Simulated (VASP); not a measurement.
# AlAs (zincblende type) (F-43m) in VASP: notebook

The runs below take AlAs (zincblende type) through single point, with PBE.

Program: VASP 6.6.1. These are calculated values, not measurements. Logs are shortened: lines on timing, memory, paths and dates and some standing lists are left out, and cuts for length are marked.

## Step 1: The cell of the first run

It takes space group F-43m (No. 216, cubic). Conventional cell: a = 5.731 Å, b = 5.731 Å, c = 5.731 Å, α = 90.00°, β = 90.00°, γ = 90.00°. Within 3.3 Å of Al (site symmetry -43m) lie 4 As at 2.48 Å. Within 3.3 Å of As (site symmetry -43m) lie 4 Al at 2.48 Å.

## Step 2: Single point, PBE

Input file INCAR:

```
PREC = Accurate
ENCUT = 500
EDIFF = 1E-6
ISMEAR = -1
SIGMA = 0.05
LREAL = False
LASPH = True
NELM = 120
ALGO = Normal
ISIF = 2
LWAVE = False
LCHARG = False
GGA = PE
NBANDS = 11
GGA_COMPAT = False
```

Input file KPOINTS:

```
Automatic mesh
0
Gamma
  12 12 12
```

Input file POSCAR:

```
AlAs
1.0
    0.0000000000      2.8653174750      2.8653174750
    2.8653174750      0.0000000000      2.8653174750
    2.8653174750      2.8653174750      0.0000000000
Al As
1 1
Direct
    0.0000000000      0.0000000000      0.0000000000
    0.2500000000      0.2500000000      0.2500000000
```

Potentials or basis: VASP PAW PBE potentials, release 64 (Al, As).

Launch:

```sh
$ cat potpaw_PBE.64/Al/POTCAR potpaw_PBE.64/As/POTCAR > POTCAR
$ mpirun -np 1 vasp_std > vasp.out
```

OUTCAR:

```text
PREC = Accurate
   ENCUT = 500
   EDIFF = 1E-6
   ISMEAR = -1
   LREAL = False
   LASPH = True
   NELM = 120
   ISIF = 2
   GGA = PE

 ion  position               nearest neighbor table
   1  0.000  0.000  0.000-   2 2.48   2 2.48   2 2.48   2 2.48
   2  0.250  0.250  0.250-   1 2.48   1 2.48   1 2.48   1 2.48

  LATTYP: Found a face centered cubic cell.
 ALAT       =     5.7306349500

  Lattice vectors:

 A1 = (   0.0000000000,   2.8653174750,   2.8653174750)
 A2 = (   2.8653174750,   0.0000000000,   2.8653174750)
 A3 = (   2.8653174750,   2.8653174750,   0.0000000000)

Analysis of symmetry for initial positions (statically):
=====================================================================
 Subroutine PRICEL returns:
 Original cell was already a primitive cell.

 Routine SETGRP: Setting up the symmetry group for a
 face centered cubic supercell.

 Subroutine GETGRP returns: Found 24 space group operations
 (whereof 24 operations were pure point group operations)
 out of a pool of 48 trial point group operations.

The static configuration has the point symmetry T_d .

Analysis of symmetry for dynamics (positions and initial velocities):
=====================================================================
 Subroutine PRICEL returns:
 Original cell was already a primitive cell.

 Routine SETGRP: Setting up the symmetry group for a
 face centered cubic supercell.

 Subroutine GETGRP returns: Found 24 space group operations
 (whereof 24 operations were pure point group operations)
 out of a pool of 48 trial point group operations.

The dynamic configuration has the point symmetry T_d .

 Subroutine INISYM returns: Found 24 space group operations
 (whereof 24 operations are pure point group operations),
 and found     1 'primitive' translations

----------------------------------------------------------------------------------------

                                     Primitive cell

  volume of cell :      47.0488

  direct lattice vectors                    reciprocal lattice vectors
     0.000000000  2.865317475  2.865317475    -0.174500733  0.174500733  0.174500733
     2.865317475  0.000000000  2.865317475     0.174500733 -0.174500733  0.174500733
     2.865317475  2.865317475  0.000000000     0.174500733  0.174500733 -0.174500733

  length of vectors
     4.052170834  4.052170834  4.052170834     0.302244136  0.302244136  0.302244136

  position of ions in fractional coordinates (direct lattice)
     0.000000000  0.000000000  0.000000000
     0.250000000  0.250000000  0.250000000

  ion indices of the primitive-cell ions
   primitive index   ion index
                 1           1
                 2           2

----------------------------------------------------------------------------------------

 KPOINTS: Automatic mesh

Automatic generation of k-mesh.
 Grid dimensions read from file:
 generate k-points for:   12   12   12

 Generating k-lattice:

  Cartesian coordinates                     Fractional coordinates (reciprocal lattice)
    -0.014541728  0.014541728  0.014541728     0.083333333  0.000000000  0.000000000
     0.014541728 -0.014541728  0.014541728     0.000000000  0.083333333  0.000000000
     0.014541728  0.014541728 -0.014541728     0.000000000  0.000000000  0.083333333

  Length of vectors
     0.025187011  0.025187011  0.025187011

  Shift w.r.t. Gamma in fractional coordinates (k-lattice)
     0.000000000  0.000000000  0.000000000

 Subroutine IBZKPT returns following result:
 ===========================================

 Found     72 irreducible k-points:

 Following reciprocal coordinates:
            Coordinates               Weight
  0.000000  0.000000  0.000000      1.000000
  0.083333  0.000000  0.000000      8.000000
  0.166667  0.000000  0.000000      8.000000
  0.250000  0.000000  0.000000      8.000000
  0.333333  0.000000  0.000000      8.000000
  0.416667  0.000000  0.000000      8.000000
[... 16 lines left out ...]
  0.500000  0.166667  0.000000     24.000000
 -0.416667  0.166667  0.000000     24.000000
 [... further k-points ...]
   k-points           NKPTS =     72   k-points in BZ     NKDIM =     72   number of bands    NBANDS=     11
   number of dos      NEDOS =    301   number of ions     NIONS =      2
   total plane-waves  NPLWV =  27000
   dimension x,y,z NGX =    30 NGY =   30 NGZ =   30
   dimension x,y,z NGXF=    60 NGYF=   60 NGZF=   60
   ions per type =               1   1
   NGX,Y,Z   is equivalent  to a cutoff of  12.31, 12.31, 12.31 a.u.
   NGXF,Y,Z  is equivalent  to a cutoff of  24.62, 24.62, 24.62 a.u.
 SYSTEM =  unknown system
   PREC   = accura    normal or accurate (medium, high low for compatibility)
   ISTART =      0    job   : 0-new  1-cont  2-samecut
   ICHARG =      2    charge: 1-file 2-atom 10-const
   ISPIN  =      1    spin polarized calculation?
   LNONCOLLINEAR =      F non collinear calculations
   LSORBIT =      F    spin-orbit coupling
   LASPH  =      T    aspherical Exc in radial PAW
   ENCUT  =  500.0 eV  36.75 Ry    6.06 a.u.   7.39  7.39  7.39*2*pi/ulx,y,z
   NELM   =    120;   NELMIN=  2; NELMDL= -5     # of ELM steps
   EDIFF  = 0.1E-05   stopping-criterion for ELM
   LREAL  =      F    real-space projection
   EDIFFG = 0.1E-04   stopping-criterion for IOM
   NSW    =      0    number of steps for IOM
   IBRION =     -1    ionic relax: 0-MD 1-quasi-New 2-CG
   NFREE  =      0    steps in history (QN), initial steepest desc. (CG)
   ISIF   =      2    stress and relaxation
   ISYM   =      2    0-nonsym 1-usesym 2-fastsym
   POTIM  = 0.5000    time-step for ionic-motion
   TEBEG  =    0.0;   TEEND  =   0.0 temperature during run
   PSTRESS=    0.0 pullay stress
   NELECT =       8.0000    total number of electrons
   NUPDOWN=      -1.0000    fix difference up-down
   EMIN   =  10.00;   EMAX   =-10.00  energy-range for DOS
   EFERMI =   0.00;   METHOD = LEGACY
   ISMEAR =    -1;   SIGMA  =   0.05  broadening in eV -4-tet -1-fermi 0-gaus
   EFERMI_NEDOS =   21; number of points for ismear=-14 and -15
   IALGO  =     38    algorithm
   IMIX   =      4    mixing-type and parameters
     AMIX     =   0.40;   BMIX     =  1.00
     AMIX_MAG =   1.60;   BMIX_MAG =  1.00
  volume/ion in A,a.u.               =      23.52       158.75
  Fermi-wavevector in a.u.,A,eV,Ry     =   0.906961  1.713908 11.191864  0.822579
  Thomas-Fermi vector in A             =   2.030712
   LORBIT       =      0    0 simple, 1 ext, 2 COOP (PROOUT), +10 PAW based schemes
   GGA     = PE    functional components
   LHFCALC =     F    Hartree Fock is set to
   AEXX    =    0.0000 exact exchange contribution
   IVDW    =     0    specifies the selected vdW correction
   LEPSILON=     F    determine dielectric tensor
   LRPA    =     F    only Hartree local field effects (RPA)
 non-spin polarized calculation
  energy-cutoff  :      500.00
  volume of cell :       47.05
 maximum number of plane-waves:      1243
 NGX is ok and might be reduce to    30
   NGX = 15   NGY = 15   NGZ = 15

 number of electron       7.9999999 magnetization

 Free energy of the ion-electron system (eV)
  ---------------------------------------------------
  ext. energy  EPLUGINS =         0.00000000
  ---------------------------------------------------
  free energy    TOTEN  =        -9.38966475 eV

  energy without entropy =       -9.38966475  energy(sigma->0) =       -9.38966475

 E-fermi :   4.3574     XC(G=0):  -8.8996

 val. band max:        3.5809685124   @ k =   0.0000   0.0000   0.0000
 cond. band min:       5.0784265286   @ k =   0.5000   0.5000   0.0000
 fundamental gap:      1.4974580162
 Fermi energy:         4.3574236405

 k-point     1 :       0.0000    0.0000    0.0000
  band No.  band energies     occupation
      1      -8.0820      2.00000
      2       3.5810      2.00000
      3       3.5810      2.00000
      4       3.5810      2.00000
      5       5.3527      0.00000
      6       7.8063      0.00000
      7       7.8063      0.00000
      8       7.8063      0.00000
      9      12.2567      0.00000
     10      12.5211      0.00000
     11      12.5211      0.00000

 k-point     2 :       0.0833    0.0000    0.0000
  band No.  band energies     occupation
      1      -8.0166      2.00000
      2       2.7899      2.00000
      3       3.5073      2.00000
      4       3.5073      2.00000
      5       5.9076      0.00000
      6       7.9074      0.00000
      7       7.9389      0.00000
      8       7.9389      0.00000
      9      12.1842      0.00000
     10      12.1842      0.00000
     11      12.6252      0.00000

 k-point     3 :       0.1667    0.0000    0.0000
  band No.  band energies     occupation
      1      -7.8266      2.00000
      2       1.5054      2.00000
      3       3.3272      2.00000
      4       3.3272      2.00000
      5       6.2154      0.00000
      6       8.2298      0.00000
      7       8.2298      0.00000
      8       8.6149      0.00000
      9      11.7664      0.00000
     10      11.7664      0.00000
     11      13.1680      0.00000

 k-point     4 :       0.2500    0.0000    0.0000
  band No.  band energies     occupation
      1      -7.5335      2.00000
      2       0.2595      2.00000
      3       3.1180      2.00000
      4       3.1180      2.00000
      5       6.0431      0.00000
      6       8.4239      0.00000
      7       8.4239      0.00000
      8       9.8198      0.00000
      9      11.8296      0.00000
     10      11.8296      0.00000
     11      12.8680      0.00000
[... 239 lines left out ...]
 k-point    22 :       0.4167    0.1667    0.0000
  band No.  band energies     occupation
      1      -6.8880      2.00000
      2      -1.0217      2.00000
      3       1.8298      2.00000
      4       2.3264      2.00000
      5       6.5118      0.00000
      6       8.2934      0.00000
      7       9.4533      0.00000
      8       9.5305      0.00000
      9      13.1376      0.00000
     10      14.5918      0.00000
     11      14.6097      0.00000

 k-point    23 :       0.5000    0.1667    0.0000
  band No.  band energies     occupation
      1      -6.6432      2.00000
      2      -1.5450      2.00000
      3       1.5357      2.00000
      4       2.3634      2.00000
      5       6.4815      0.00000
      6       8.2675      0.00000
      7       9.2913      0.00000
      8      10.5727      0.00000
      9      13.1206      0.00000
     10      14.8101      0.00000
     11      15.2471      0.00000

 k-point    24 :      -0.4167    0.1667    0.0000
  band No.  band energies     occupation
      1      -6.6059      2.00000
      2      -1.6155      2.00000
      3       1.3626      2.00000
      4       2.5044      2.00000
      5       6.5675      0.00000
      6       8.2692      0.00000
      7       9.0951      0.00000
      8      11.5517      0.00000
      9      12.8026      0.00000
     10      13.2511      0.00000
     11      14.7017      0.00000

 [... further k-points ...]

------------------------ aborting loop because EDIFF is reached ----------------------------------------

  FORCE on cell =-STRESS in cart. coord.  units (eV):
  Direction    XX          YY          ZZ          XY          YZ          ZX
  --------------------------------------------------------------------------------------
  -------------------------------------------------------------------------------------
  Total        0.0238626      0.0238626      0.0238626     -0.0000000     -0.0000000      0.0000000
  in kB        0.8126066      0.8126066      0.8126066     -0.0000000     -0.0000000      0.0000000
  external PRESSURE =       0.8126066 kB  Pullay stress =       0.0000000 kB

 VOLUME and BASIS-vectors are now :
 -----------------------------------------------------------------------------
  energy-cutoff  :      500.00
  volume of cell :       47.05
      direct lattice vectors                 reciprocal lattice vectors
     0.000000000  2.865317475  2.865317475    -0.174500733  0.174500733  0.174500733
     2.865317475  0.000000000  2.865317475     0.174500733 -0.174500733  0.174500733
     2.865317475  2.865317475  0.000000000     0.174500733  0.174500733 -0.174500733

 POSITION                                       TOTAL-FORCE (eV/Angst)
 -----------------------------------------------------------------------------------
      0.00000      0.00000      0.00000         0.000000      0.000000      0.000000
      1.43266      1.43266      1.43266        -0.000000     -0.000000     -0.000000
 -----------------------------------------------------------------------------------
    total drift:                               -0.000000     -0.000000      0.000000

  FREE ENERGIE OF THE ION-ELECTRON SYSTEM (eV)
  ---------------------------------------------------
  free  energy   TOTEN  =        -9.3896647511 eV

  energy  without entropy=       -9.3896647473  energy(sigma->0) =       -9.38966475
```

It took 41 s on 1 thread of Intel Xeon 8259CL, shared host; peak memory 0.19 GiB.

Results:

```yaml
Free_energy: -9.3897 eV
Pressure: 0.1 GPa
Band_gap_on_the_k_mesh: 1.50 eV, indirect (least direct gap 1.77 eV)
```

## Step 3: Single point, PBE

Input file INCAR:

```
SYSTEM = AlAs
PREC     = Accurate       ! precision mode
ENCUT    = 500            ! plane-wave cutoff, eV
EDIFF    = 1E-6           ! SCF threshold, eV
ISMEAR   = -1             ! smearing method
SIGMA    = 0.05           ! smearing width, eV
LREAL    = .FALSE.        ! projectors in reciprocal space
LASPH    = .TRUE.         ! aspherical terms in the spheres
NELM     = 120            ! most SCF steps
ALGO     = Normal         ! electronic algorithm
ISIF     = 2              ! what is computed and relaxed
LWAVE    = .FALSE.        ! write WAVECAR
LCHARG   = .FALSE.        ! write CHGCAR
GGA      = PE             ! functional
NBANDS   = 11             ! bands
GGA_COMPAT= .FALSE.
```

Input file KPOINTS:

```
Automatic mesh
0
G
  12 12 12
  0 0 0
```

POSCAR is that of step 2.

Potentials or basis: VASP PAW PBE potentials, release 64 (Al, As).

Launch:

```sh
$ cat potpaw_PBE.64/Al/POTCAR potpaw_PBE.64/As/POTCAR > POTCAR
$ mpirun -np 1 vasp_std > vasp.out
```

It took 45 s on 1 thread of Intel Xeon 8259CL, shared host; peak memory 0.19 GiB.

The run converged. Its results:

```yaml
Free_energy: -9.3897 eV
Pressure: 0.1 GPa
Band_gap_on_the_k_mesh: 1.50 eV, indirect (least direct gap 1.77 eV)
```

Levels at points of the mesh, in eV from the valence-band top:
| k point | band 1 | band 2 | band 3 | band 4 | band 5 | band 6 | band 7 | band 8 | band 9 |
| --- | --- | --- | --- | --- | --- | --- | --- | --- | --- |
| (0.00, 0.00, 0.00) | -11.66 | 0.00 | 0.00 | 0.00 | 1.77 | 4.23 | 4.23 | 4.23 | 8.68 |
| (0.50, 0.00, 0.00) | -10.33 | -5.41 | -0.80 | -0.80 | 2.01 | 4.65 | 4.65 | 7.68 | 10.90 |
| (0.50, 0.50, 0.00) | -9.81 | -5.31 | -2.09 | -2.09 | 1.50 | 2.29 | 10.05 | 10.05 | 11.38 |

A k mesh can miss the band edges. PBE gaps usually lie below the measured ones, often by a third to a half.
